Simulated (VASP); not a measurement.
# Cd (P6_3/mmc) in VASP: single point with PBE

Aim: the single point of Cd with PBE.

Program: VASP 6.6.1. These are calculated values, not measurements. Logs are shortened: lines on timing, memory, paths and dates and some standing lists are left out, and cuts for length are marked.

## (1) The cell of the first run

It takes space group P6_3/mmc (No. 194, hexagonal). Conventional cell: a = 2.537 Å, b = 2.537 Å, c = 4.076 Å, α = 90.00°, β = 90.00°, γ = 120.00°. Cd (site symmetry -6m2) has 12 Cd at 2.51 to 2.54 Å within 3.3 Å.

## (2) Single point, PBE

File INCAR:

```
SYSTEM = Cd
PREC = Accurate ; ENCUT = 630
EDIFF = 1E-6 ; ISMEAR = -1
SIGMA = 0.08 ; LREAL = .False.
LASPH = .True. ; NELM = 120
ALGO = Normal ; ISIF = 2
LWAVE = .False. ; LCHARG = .True.
GGA = PE ; LELF = .True.
LVHAR = .True. ; NBANDS = 27
GGA_COMPAT = .False.
```

File KPOINTS:

```
Automatic mesh
0
Gamma
  17 17 9
  0 0 0
```

File POSCAR:

```
Cd
1.0
    2.5369374569      0.0000000000      0.0000000000
   -1.2684687284      2.1970522855      0.0000000000
    0.0000000000      0.0000000000      4.0764745561
Cd
2
Direct
    0.3333333333      0.6666666667      0.2500000000
    0.6666666667      0.3333333333      0.7500000000
```

Potentials or basis: VASP PAW PBE potentials, release 64 (Cd_sv_GW).

Started as:

```console
cat potpaw_PBE.64/Cd_sv_GW/POTCAR > POTCAR
mpirun -np 1 vasp_std > vasp.out
```

OUTCAR:

```text
SYSTEM = Cd
   PREC = Accurate
   ENCUT = 630
   EDIFF = 1E-6
   ISMEAR = -1
   LREAL = .False.
   LASPH = .True.
   NELM = 120
   ISIF = 2
   GGA = PE

 ion  position               nearest neighbor table
   1  0.333  0.667  0.250-   2 2.51   2 2.51   2 2.51   2 2.51   2 2.51   2 2.51
   2  0.667  0.333  0.750-   1 2.51   1 2.51   1 2.51   1 2.51   1 2.51   1 2.51

  LATTYP: Found a hexagonal cell.
 ALAT       =     2.5369374569
 C/A-ratio  =     1.6068486612

  Lattice vectors:

 A1 = (   2.5369374569,   0.0000000000,   0.0000000000)
 A2 = (  -1.2684687284,   2.1970522855,   0.0000000000)
 A3 = (   0.0000000000,   0.0000000000,   4.0764745561)

Analysis of symmetry for initial positions (statically):
=====================================================================
 Subroutine PRICEL returns:
 Original cell was already a primitive cell.

 Routine SETGRP: Setting up the symmetry group for a
 hexagonal supercell.

 Subroutine GETGRP returns: Found 24 space group operations
 (whereof 12 operations were pure point group operations)
 out of a pool of 24 trial point group operations.

The static configuration has the point symmetry D_3d.
 The point group associated with its full space group is D_6h.

Analysis of symmetry for dynamics (positions and initial velocities):
=====================================================================
 Subroutine PRICEL returns:
 Original cell was already a primitive cell.

 Routine SETGRP: Setting up the symmetry group for a
 hexagonal supercell.

 Subroutine GETGRP returns: Found 24 space group operations
 (whereof 12 operations were pure point group operations)
 out of a pool of 24 trial point group operations.

The dynamic configuration has the point symmetry D_3d.
 The point group associated with its full space group is D_6h.

 Subroutine INISYM returns: Found 24 space group operations
 (whereof 12 operations are pure point group operations),
 and found     1 'primitive' translations

----------------------------------------------------------------------------------------

                                     Primitive cell

  volume of cell :      22.7214

  direct lattice vectors                    reciprocal lattice vectors
     2.536937457  0.000000000  0.000000000     0.394176056  0.227577652  0.000000000
    -1.268468728  2.197052285  0.000000000     0.000000000  0.455155304  0.000000000
     0.000000000  0.000000000  4.076474556     0.000000000  0.000000000  0.245310007

  length of vectors
     2.536937457  2.536937457  4.076474556     0.455155304  0.455155304  0.245310007

  position of ions in fractional coordinates (direct lattice)
     0.333333333  0.666666667  0.250000000
     0.666666667  0.333333333  0.750000000

  ion indices of the primitive-cell ions
   primitive index   ion index
                 1           1
                 2           2

----------------------------------------------------------------------------------------

 KPOINTS: Automatic mesh

Automatic generation of k-mesh.
 Grid dimensions read from file:
 generate k-points for:   17   17    9

 Generating k-lattice:

  Cartesian coordinates                     Fractional coordinates (reciprocal lattice)
     0.023186827  0.013386921  0.000000000     0.058823529 -0.000000000  0.000000000
     0.000000000  0.026773841  0.000000000     0.000000000  0.058823529  0.000000000
     0.000000000  0.000000000  0.027256667     0.000000000  0.000000000  0.111111111

  Length of vectors
     0.026773841  0.026773841  0.027256667

  Shift w.r.t. Gamma in fractional coordinates (k-lattice)
     0.000000000  0.000000000  0.000000000

 Subroutine IBZKPT returns following result:
 ===========================================

 Found    165 irreducible k-points:

 Following reciprocal coordinates:
            Coordinates               Weight
  0.000000  0.000000  0.000000      1.000000
  0.058824  0.000000  0.000000      6.000000
  0.117647  0.000000  0.000000      6.000000
  0.176471  0.000000  0.000000      6.000000
  0.235294  0.000000  0.000000      6.000000
  0.294118  0.000000  0.000000      6.000000
[... 16 lines left out ...]
  0.411765  0.117647  0.000000     12.000000
  0.176471  0.176471  0.000000      6.000000
 [... further k-points ...]
   k-points           NKPTS =    165   k-points in BZ     NKDIM =    165   number of bands    NBANDS=     27
   number of dos      NEDOS =    301   number of ions     NIONS =      2
   total plane-waves  NPLWV =  20736
   dimension x,y,z NGX =    24 NGY =   24 NGZ =   36
   dimension x,y,z NGXF=    48 NGYF=   48 NGZF=   72
   ions per type =               2
   NGX,Y,Z   is equivalent  to a cutoff of  15.73, 15.73, 14.68 a.u.
   NGXF,Y,Z  is equivalent  to a cutoff of  31.45, 31.45, 29.36 a.u.
 SYSTEM =  Cd
   PREC   = accura    normal or accurate (medium, high low for compatibility)
   ISTART =      0    job   : 0-new  1-cont  2-samecut
   ICHARG =      2    charge: 1-file 2-atom 10-const
   ISPIN  =      1    spin polarized calculation?
   LNONCOLLINEAR =      F non collinear calculations
   LSORBIT =      F    spin-orbit coupling
   LASPH  =      T    aspherical Exc in radial PAW
   ENCUT  =  630.0 eV  46.30 Ry    6.80 a.u.   5.19  5.19  8.34*2*pi/ulx,y,z
   NELM   =    120;   NELMIN=  2; NELMDL= -5     # of ELM steps
   EDIFF  = 0.1E-05   stopping-criterion for ELM
   LREAL  =      F    real-space projection
   EDIFFG = 0.1E-04   stopping-criterion for IOM
   NSW    =      0    number of steps for IOM
   IBRION =     -1    ionic relax: 0-MD 1-quasi-New 2-CG
   NFREE  =      0    steps in history (QN), initial steepest desc. (CG)
   ISIF   =      2    stress and relaxation
   ISYM   =      2    0-nonsym 1-usesym 2-fastsym
   POTIM  = 0.5000    time-step for ionic-motion
   TEBEG  =    0.0;   TEEND  =   0.0 temperature during run
   PSTRESS=    0.0 pullay stress
   NELECT =      40.0000    total number of electrons
   NUPDOWN=      -1.0000    fix difference up-down
   EMIN   =  10.00;   EMAX   =-10.00  energy-range for DOS
   EFERMI =   0.00;   METHOD = LEGACY
   ISMEAR =    -1;   SIGMA  =   0.08  broadening in eV -4-tet -1-fermi 0-gaus
   EFERMI_NEDOS =   21; number of points for ismear=-14 and -15
   IALGO  =     38    algorithm
   IMIX   =      4    mixing-type and parameters
     AMIX     =   0.40;   BMIX     =  1.00
     AMIX_MAG =   1.60;   BMIX_MAG =  1.00
  volume/ion in A,a.u.               =      11.36        76.67
  Fermi-wavevector in a.u.,A,eV,Ry     =   1.976741  3.735500 53.164856  3.907507
  Thomas-Fermi vector in A             =   2.997981
   LORBIT       =      0    0 simple, 1 ext, 2 COOP (PROOUT), +10 PAW based schemes
   GGA     = PE    functional components
   LHFCALC =     F    Hartree Fock is set to
   AEXX    =    0.0000 exact exchange contribution
   IVDW    =     0    specifies the selected vdW correction
   LEPSILON=     F    determine dielectric tensor
   LRPA    =     F    only Hartree local field effects (RPA)
 non-spin polarized calculation
  energy-cutoff  :      630.00
  volume of cell :       22.72
 maximum number of plane-waves:       828
 NGX is ok and might be reduce to    24

 number of electron      39.9999994 magnetization

 Free energy of the ion-electron system (eV)
  ---------------------------------------------------
  ext. energy  EPLUGINS =         0.00000000
  ---------------------------------------------------
  free energy    TOTEN  =         5.51410365 eV

  energy without entropy =        5.51926683  energy(sigma->0) =        5.51668524

 E-fermi :  17.7460     XC(G=0): -15.3967

 val. band max:       17.6969387055   @ k =   0.1176   0.0000   0.0000
 cond. band min:      17.7543322649   @ k =   0.1176   0.0588   0.0000
 fundamental gap:      0.0573935594
 Fermi energy:        17.7460159879

 k-point     1 :       0.0000    0.0000    0.0000
  band No.  band energies     occupation
      1     -89.0161      2.00000
      2     -88.9360      2.00000
      3     -50.3506      2.00000
      4     -49.9058      2.00000
      5     -49.9058      2.00000
      6     -49.8250      2.00000
[... 19 lines left out ...]
     26      35.0863      0.00000
     27      37.4206      0.00000

 k-point     2 :       0.0588    0.0000    0.0000
  band No.  band energies     occupation
      1     -89.0139      2.00000
      2     -88.9351      2.00000
      3     -50.3450      2.00000
      4     -49.9180      2.00000
      5     -49.9098      2.00000
      6     -49.8379      2.00000
[... 19 lines left out ...]
     26      34.3119      0.00000
     27      36.0632      0.00000

 k-point     3 :       0.1176    0.0000    0.0000
  band No.  band energies     occupation
      1     -89.0077      2.00000
      2     -88.9324      2.00000
      3     -50.3286      2.00000
      4     -49.9532      2.00000
      5     -49.9215      2.00000
      6     -49.8743      2.00000
[... 19 lines left out ...]
     26      34.0918      0.00000
     27      34.1295      0.00000

 k-point     4 :       0.1765    0.0000    0.0000
  band No.  band energies     occupation
      1     -88.9981      2.00000
      2     -88.9286      2.00000
      3     -50.3025      2.00000
      4     -50.0067      2.00000
      5     -49.9387      2.00000
      6     -49.9291      2.00000
[... 19 lines left out ...]
     26      32.5181      0.00000
     27      34.7254      0.00000
[... 516 lines left out ...]
      4     -50.1586      2.00000
      5     -50.1404      2.00000
      6     -50.0326      2.00000
[... 19 lines left out ...]
     26      29.8531      0.00000
     27      32.7542      0.00000

 k-point    23 :       0.4118    0.1176    0.0000
  band No.  band energies     occupation
      1     -88.9408      2.00000
      2     -88.9171      2.00000
      3     -50.2554      2.00000
      4     -50.1746      2.00000
      5     -50.1157      2.00000
      6     -50.0441      2.00000
[... 19 lines left out ...]
     26      29.5075      0.00000
     27      32.3275      0.00000

 k-point    24 :       0.1765    0.1765    0.0000
  band No.  band energies     occupation
      1     -88.9701      2.00000
      2     -88.9197      2.00000
      3     -50.2205      2.00000
      4     -50.1103      2.00000
      5     -50.0991      2.00000
      6     -49.9740      2.00000
[... 19 lines left out ...]
     26      32.6598      0.00000
     27      32.8103      0.00000

 [... further k-points ...]

------------------------ aborting loop because EDIFF is reached ----------------------------------------

  FORCE on cell =-STRESS in cart. coord.  units (eV):
  Direction    XX          YY          ZZ          XY          YZ          ZX
  --------------------------------------------------------------------------------------
  -------------------------------------------------------------------------------------
  Total       29.7541312     29.7541312     29.7689595      0.0000000      0.0000000      0.0000000
  in kB     2098.0844614   2098.0844614   2099.1300648      0.0000000      0.0000000      0.0000000
  external PRESSURE =    2098.4329959 kB  Pullay stress =       0.0000000 kB

 VOLUME and BASIS-vectors are now :
 -----------------------------------------------------------------------------
  energy-cutoff  :      630.00
  volume of cell :       22.72
      direct lattice vectors                 reciprocal lattice vectors
     2.536937457  0.000000000  0.000000000     0.394176056  0.227577652  0.000000000
    -1.268468728  2.197052285  0.000000000     0.000000000  0.455155304  0.000000000
     0.000000000  0.000000000  4.076474556     0.000000000  0.000000000  0.245310007

 POSITION                                       TOTAL-FORCE (eV/Angst)
 -----------------------------------------------------------------------------------
     -0.00000      1.46470      1.01912         0.000000      0.000000      0.000000
      1.26847      0.73235      3.05736        -0.000000     -0.000000      0.000000
 -----------------------------------------------------------------------------------
    total drift:                                0.000000     -0.000000      0.000000

  FREE ENERGIE OF THE ION-ELECTRON SYSTEM (eV)
  ---------------------------------------------------
  free  energy   TOTEN  =         5.5141036540 eV

  energy  without entropy=        5.5192668304  energy(sigma->0) =        5.51668524
```

Run time: 2.9 min. Hardware: 1 thread of AMD EPYC 7R43 (Zen 3), shared host; peak memory 0.23 GiB.

What came out:

| Property | Result |
| --- | --- |
| Free energy | 5.5141 eV |
| Pressure | 209.8 GPa |
| Band gap on the k mesh | zero (bands 20 and 21 overlap by 2.10 eV) |

Caveat: the cell stands under pressure.

The gap in the log of VASP goes by the Fermi energy; the results here count the filled bands.